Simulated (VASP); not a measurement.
# MnO2 (fluorite type) (Fm-3m) in VASP: notebook, part 2 of 2

VASP 6.6.1. Earlier steps stand in the parts before.

## (4) Single point, PBE

This run uses another cell than the first one, of 8.05 Å³/atom.

INCAR reads:

```
SYSTEM = MnO2
PREC = Accurate
ENCUT = 520
EDIFF = 1E-6
ISMEAR = -1
SIGMA = 0.06122561905347299
LREAL = .FALSE.
LASPH = .TRUE.
NELM = 80
ALGO = Normal
ISIF = 2
LWAVE = .FALSE.
LCHARG = .FALSE.
GGA = PE
NBANDS = 20
```

KPOINTS reads:

```
regular mesh
0
G
  21 21 21
  0 0 0
```

POSCAR reads:

```
MnO2
1.0
    0.0000000000      2.2943932587      2.2943932587
    2.2943932587      0.0000000000      2.2943932587
    2.2943932587      2.2943932587      0.0000000000
Mn O
1 2
Direct
    0.0000000000      0.0000000000      0.0000000000
    0.2500000000      0.2500000000      0.2500000000
    0.7500000000      0.7500000000      0.7500000000
```

Potentials or basis: VASP PAW PBE potentials, release 64 (Mn_pv, O).

Launch:

```sh
> cat potpaw_PBE.64/Mn_pv/POTCAR potpaw_PBE.64/O/POTCAR > POTCAR
> mpirun -np 1 vasp_std > vasp.out
```

OUTCAR:

```text
SYSTEM = MnO2
   PREC = Accurate
   ENCUT = 520
   EDIFF = 1E-6
   ISMEAR = -1
   LREAL = .FALSE.
   LASPH = .TRUE.
   NELM = 80
   ISIF = 2
   GGA = PE

 ion  position               nearest neighbor table
   1  0.000  0.000  0.000-   2 1.99   3 1.99   3 1.99   3 1.99   3 1.99   2 1.99   2 1.99   2 1.99

   2  0.250  0.250  0.250-   1 1.99   1 1.99   1 1.99   1 1.99
   3  0.750  0.750  0.750-   1 1.99   1 1.99   1 1.99   1 1.99

  LATTYP: Found a face centered cubic cell.
 ALAT       =     4.5887865174

  Lattice vectors:

 A1 = (   0.0000000000,   2.2943932587,   2.2943932587)
 A2 = (   2.2943932587,   0.0000000000,   2.2943932587)
 A3 = (   2.2943932587,   2.2943932587,   0.0000000000)

Analysis of symmetry for initial positions (statically):
=====================================================================
 Subroutine PRICEL returns:
 Original cell was already a primitive cell.

 Routine SETGRP: Setting up the symmetry group for a
 face centered cubic supercell.

 Subroutine GETGRP returns: Found 48 space group operations
[... 159 lines left out ...]
  ---------------------------------------------------
  ext. energy  EPLUGINS =         0.00000000
  ---------------------------------------------------
  free energy    TOTEN  =       -22.11678698 eV

  energy without entropy =      -22.05872503  energy(sigma->0) =      -22.08775601

 E-fermi :   7.4039     XC(G=0): -13.0109

 val. band max:        7.4035355220   @ k =  -0.2857   0.3810   0.0952
 cond. band min:       7.4042998859   @ k =   0.4762   0.2857   0.0000
 fundamental gap:      0.0007643639
 Fermi energy:         7.4039198827

 k-point     1 :       0.0000    0.0000    0.0000
  band No.  band energies     occupation
      1     -41.1688      2.00000
      2     -41.1688      2.00000
      3     -41.1688      2.00000
      4     -13.8684      2.00000
      5      -8.8165      2.00000
      6       0.4310      2.00000
[... 541 lines left out ...]
     19      25.5279      0.00000
     20      25.5671      0.00000

 [... further k-points ...]
[... 5 lines left out ...]
  --------------------------------------------------------------------------------------
  -------------------------------------------------------------------------------------
  Total        1.0430129      1.0430129      1.0430129      0.0000000     -0.0000000      0.0000000
  in kB       69.1777943     69.1777943     69.1777943      0.0000000     -0.0000000      0.0000000
  external PRESSURE =      69.1777943 kB  Pullay stress =       0.0000000 kB

 VOLUME and BASIS-vectors are now :
 -----------------------------------------------------------------------------
  energy-cutoff  :      520.00
  volume of cell :       24.16
      direct lattice vectors                 reciprocal lattice vectors
     0.000000000  2.294393259  2.294393259    -0.217922537  0.217922537  0.217922537
     2.294393259  0.000000000  2.294393259     0.217922537 -0.217922537  0.217922537
     2.294393259  2.294393259  0.000000000     0.217922537  0.217922537 -0.217922537

 POSITION                                       TOTAL-FORCE (eV/Angst)
 -----------------------------------------------------------------------------------
      0.00000      0.00000      0.00000        -0.000000      0.000000     -0.000000
      1.14720      1.14720      1.14720        -0.000000     -0.000000      0.000000
      3.44159      3.44159      3.44159         0.000000      0.000000     -0.000000
 -----------------------------------------------------------------------------------
    total drift:                               -0.000000      0.000000      0.000000

  FREE ENERGIE OF THE ION-ELECTRON SYSTEM (eV)
  ---------------------------------------------------
  free  energy   TOTEN  =       -22.1167869829 eV

  energy  without entropy=      -22.0587250327  energy(sigma->0) =      -22.08775601
```

OSZICAR:

```text
N       E                     dE             d eps       ncg     rms          rms(c)
DAV:   1     0.243628212492E+03    0.24363E+03   -0.14319E+04 11496   0.151E+03
DAV:   2    -0.155020396901E+02   -0.25913E+03   -0.24558E+03 11984   0.415E+02
DAV:   3    -0.301932052754E+02   -0.14691E+02   -0.14535E+02 12904   0.107E+02
DAV:   4    -0.303323222128E+02   -0.13912E+00   -0.13903E+00 12400   0.111E+01
DAV:   5    -0.303334865352E+02   -0.11643E-02   -0.11643E-02 12692   0.104E+00    0.280E+01
DAV:   6    -0.361451156392E+02   -0.58116E+01   -0.21859E+02 13316   0.946E+01    0.472E+01
DAV:   7    -0.231705563571E+02    0.12975E+02   -0.12515E+02 11796   0.997E+01    0.104E+01
DAV:   8    -0.221264663159E+02    0.10441E+01   -0.53918E+00 12396   0.184E+01    0.204E+00
DAV:   9    -0.221190569907E+02    0.74093E-02   -0.17410E-01 12356   0.331E+00    0.994E-01
DAV:  10    -0.221186806248E+02    0.37637E-03   -0.64975E-02 11668   0.232E+00    0.395E-01
DAV:  11    -0.221174906416E+02    0.11900E-02   -0.31769E-03 12260   0.613E-01    0.240E-01
DAV:  12    -0.221167931105E+02    0.69753E-03   -0.34436E-03 12648   0.576E-01    0.317E-02
DAV:  13    -0.221168076956E+02   -0.14585E-04   -0.32429E-04 13332   0.113E-01    0.534E-02
DAV:  14    -0.221167889618E+02    0.18734E-04   -0.26047E-04 11756   0.139E-01    0.211E-02
DAV:  15    -0.221167869016E+02    0.20602E-05   -0.20284E-05 12180   0.298E-02    0.255E-03
DAV:  16    -0.221167869829E+02   -0.81297E-07   -0.12291E-06  7212   0.968E-03
   1 F= -.22116787E+02 E0= -.22087756E+02  d E =-.580620E-01
```

stdout:

```text
POSCAR found type information on POSCAR MnO
 POSCAR found :  2 types and       3 ions
 scaLAPACK will be used
 LDA part: xc-table for (Slater+PW92), standard interpolation
 POSCAR, INCAR and KPOINTS ok, starting setup
 FFT: planning ... GRIDC
 FFT: planning ... GRID_SOFT
 FFT: planning ... GRID
 WAVECAR not read
 entering main loop
```

Run time: 3 min. Hardware: 1 thread of Intel Xeon 8259CL, shared host; peak memory 0.24 GiB.

Results:

| Quantity | Value |
| --- | --- |
| Free energy | -22.1168 eV |
| Pressure | 6.9 GPa |
| Band gap on the k mesh | zero (an odd number of electrons rules out a gap without spin polarisation) |

Levels at points of the mesh, in eV from the Fermi level:
| k point | band 9 | band 10 | band 11 | band 12 | band 13 | band 14 | band 15 | band 16 | band 17 | band 18 |
| --- | --- | --- | --- | --- | --- | --- | --- | --- | --- | --- |
| (0.00, 0.00, 0.00) | -1.36 | -1.36 | -1.36 | -0.84 | -0.84 | 3.11 | 3.11 | 3.11 | 8.31 | 13.74 |

Caveat: the cell stands under pressure; an odd number of electrons without spin polarisation forces a metal; a magnetic or distorted state may lie lower; the run has no spin polarisation; semilocal functionals often make such compounds metallic where correlation or magnetic order opens a gap, which also shifts bond lengths.
